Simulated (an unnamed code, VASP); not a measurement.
**Two plane-wave programs on Co**

File INCAR:

```
ALGO = Normal
EDIFF = 1E-6
ENCUT = 690
GGA = PE
GGA_COMPAT = False
ISIF = 2
ISMEAR = -1
ISPIN = 2
LASPH = True
LCHARG = True
LELF = True
LMAXMIX = 4
LORBIT = 11
LREAL = False
LVHAR = True
LWAVE = False
MAGMOM = 2.5 2.5
NBANDS = 28
NELM = 200
NUPDOWN = 5.0
PREC = Accurate
SIGMA = 0.05
```

KPOINTS

```
k-points
0
Gamma
  10 10 6
```

The input POSCAR:

```
Co
1.0
    2.4873648738      0.0000000000      0.0000000000
   -1.2436824369      2.1541211692      0.0000000000
    0.0000000000      0.0000000000      4.0632895034
Co
2
Direct
    0.3333333333      0.6666666667      0.7401390000
    0.6666666667      0.3333333333      0.2598610000
```

File input.yaml:

```yaml
crystal:
  lattice:
    - [2.4873648738, 0.0, 0.0]
    - [-1.2436824369, 2.1541211692, 0.0]
    - [0.0, 0.0, 4.0632895034]
  atoms:
    - { symbol: Co, position: [0.3333333333, 0.6666666667, 0.740139], spin: 2.5 }
    - { symbol: Co, position: [0.6666666667, 0.3333333333, 0.259861], spin: 2.5 }
hamiltonian:
  xc: pbe
  pseudopotentials: { kind: paw }
magnetization:
  spin_polarized: true
  initial_magnetization: 5.0
  spin_locking: { lock_magnetization: hard }
kpoints:
  mp_grid: { grid: [10, 10, 6] }
scf:
  occupations: { method: fermi_dirac, width: 0.05 }
  lower_state_search: "off"
output:
  forces: true
  stress: true
  eigenvalues: true
```

Alike in both runs: task single point; functional PBE; k mesh 10 × 10 × 6; occupations fermi-dirac, width 0.05 eV; collinear spin; fixed moment 5 μB.

|  | VASP | unnamed code |
| --- | --- | --- |
| version | VASP 6.6.1 | unnamed code |
| potentials or method | VASP PAW PBE potentials, release 64 (Co_sv) | unnamed-code PAW |
| plane-wave cutoff (eV) | 690 | 420 |
| valence electrons in the cell | 34 | 34 |

|  | VASP | unnamed code | unnamed code less VASP |
| --- | --- | --- | --- |
| pressure (GPa) | 21.9 | 23.3 | +1.34 |
| traceless stress, the component that is largest in VASP (GPa) | 3.75 | 3.76 | +0.012 |
| rms of the force components (eV/Å) | 0.559 | 0.562 | +0.0032 |
| net moment per atom (μB) | 2.50 | 2.50 | 0.000 |
| size of the moment on the site where the two differ most (μB) | 2.35 | 2.40 | +0.056 |

Site moments also hang on the region over which each program counts them. Atom by atom the forces differ by 0.003 eV/Å (rms over components). With one functional, cell and mesh, what is left measures potentials, basis and numerics.

How long it took:

|  | VASP | unnamed code |
| --- | --- | --- |
| wall time | not given | 2.9 s |
| run on | 1 core | 2 threads |
| processor | Intel Xeon Platinum 8488C (Sapphire Rapids) | Arm Neoverse V1 |
| launch command | `mpirun -np 1 vasp_std > vasp.out` | `dft run input.yaml --threads 2 --pin off --max-ram 5632MiB --backend cpu --events-out ev --progress --plain --runs-dir out` |

Each run was timed once on a host shared with other jobs, which can slow it. A run may also have computed things that aren't shown. The unnamed code was a development build.
